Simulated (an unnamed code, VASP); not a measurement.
# Cr in VASP and in the unnamed code

The input POSCAR:

```
Cr
1.0
    4.1781873182      0.0000000000      0.0000000000
   -2.0890936591      3.6184163593      0.0000000000
    0.0000000000      0.0000000000      2.5231292588
Cr
3
Direct
    1.0000000000      1.0000000000      0.0000000000
    0.3333333333      0.6666666667      0.5000000000
    0.6666666667      0.3333333333      0.5000000000
```

Contents of INCAR.step1:

```
ALGO = Normal
EDIFF = 1E-4
ENCUT = 520
GGA = PE
ISMEAR = -1
ISPIN = 2
LASPH = True
LCHARG = False
LMAXMIX = 4
LREAL = False
LWAVE = True
MAGMOM = 2.301 0.494 0.494
NBANDS = 29
NELM = 150
PREC = Accurate
SIGMA = 0.05
```

The input INCAR.step2:

```
ALGO = Normal
EDIFF = 1E-7
ENCUT = 520
ISIF = 2
ISMEAR = -1
ISPIN = 2
ISTART = 1
LASPH = True
LCHARG = False
LMAXMIX = 4
LMIXTAU = True
LORBIT = 11
LREAL = False
LWAVE = False
MAGMOM = 2.301 0.494 0.494
METAGGA = R2SCAN
NBANDS = 29
NELM = 150
PREC = Accurate
SIGMA = 0.05
```

The input KPOINTS:

```
k-points
0
Gamma
  10 10 14
```

Input for the unnamed code:

```yaml
crystal:
  lattice:
    - [4.1781873182, 0.0, 0.0]
    - [-2.0890936591, 3.6184163593, 0.0]
    - [0.0, 0.0, 2.5231292588]
  atoms:
    - { symbol: Cr, position: [1.0, 1.0, 0.0], spin: 2.301 }
    - { symbol: Cr, position: [0.3333333333, 0.6666666667, 0.5], spin: 0.494 }
    - { symbol: Cr, position: [0.6666666667, 0.3333333333, 0.5], spin: 0.494 }
hamiltonian:
  xc: r2scan
  pseudopotentials:
    kind: paw
    paw:
      Cr: "pseudopotentials/Cr.paw"
basis:
  ecutwfc: 500
  fft_grid_basis: typed
kpoints:
  mp_grid: { grid: [10, 10, 14], shift: [0, 0, 0] }
magnetization:
  spin_polarized: true
scf:
  occupations: { method: fermi_dirac, width: 0.05 }
  lower_state_search: "off"
output:
  stress: true
  write_density: true
  write_potential: true
  elf: true
  volumetric_format: npy
```

Alike in both runs: task single point; functional r2SCAN; k mesh 10 × 10 × 14; occupations fermi-dirac, width 0.05 eV; collinear spin.

```csv
,VASP,unnamed code
version,VASP 6.6.1,unnamed code
potentials or method,"VASP PAW PBE potentials, release 64 (Cr_pv)","plane waves (500 eV) with PAW, scalar-relativistic"
plane-wave cutoff (eV),520,500
valence electrons in the cell,36,42
```

```tsv
	VASP	unnamed code	unnamed code less VASP
pressure (GPa)	-15.0	-6.2	+8.86
traceless stress, the component that is largest in VASP (GPa)	-11.76	0.55	+12.313
net moment per atom (μB)	0.77	1.26	+0.487
size of the moment on the site where the two differ most (μB)	0.11	2.50	+2.387
```

The net moments are unlike, so the other rows may belong to different states. VASP's potentials were made for PBE, not for r2SCAN. Site moments also hang on the region over which each program counts them. VASP's potentials hold 36 valence electrons a cell and the unnamed code's 42, so a difference there can come from the potentials and not from the codes. The unnamed code's warnings: stability check not made.

How long it took:

|  | VASP | unnamed code |
| --- | --- | --- |
| wall time | not given | 108 s |
| run on | 1 core | 1 thread |
| processor | Intel Xeon 8259CL | Intel Xeon Platinum 8259CL (Skylake/Cascade Lake) |
| launch command | `mpirun -np 1 vasp_std > vasp.out` | `dft run input.yaml --threads 1 --pin off --max-ram 3584MiB --backend cpu --events-out ev --progress --plain --runs-dir out` |

Each run was timed once on a shared host, so it is rough. A time includes anything else that the run computed. The unnamed code was a development build. These times show the scale of the cost.
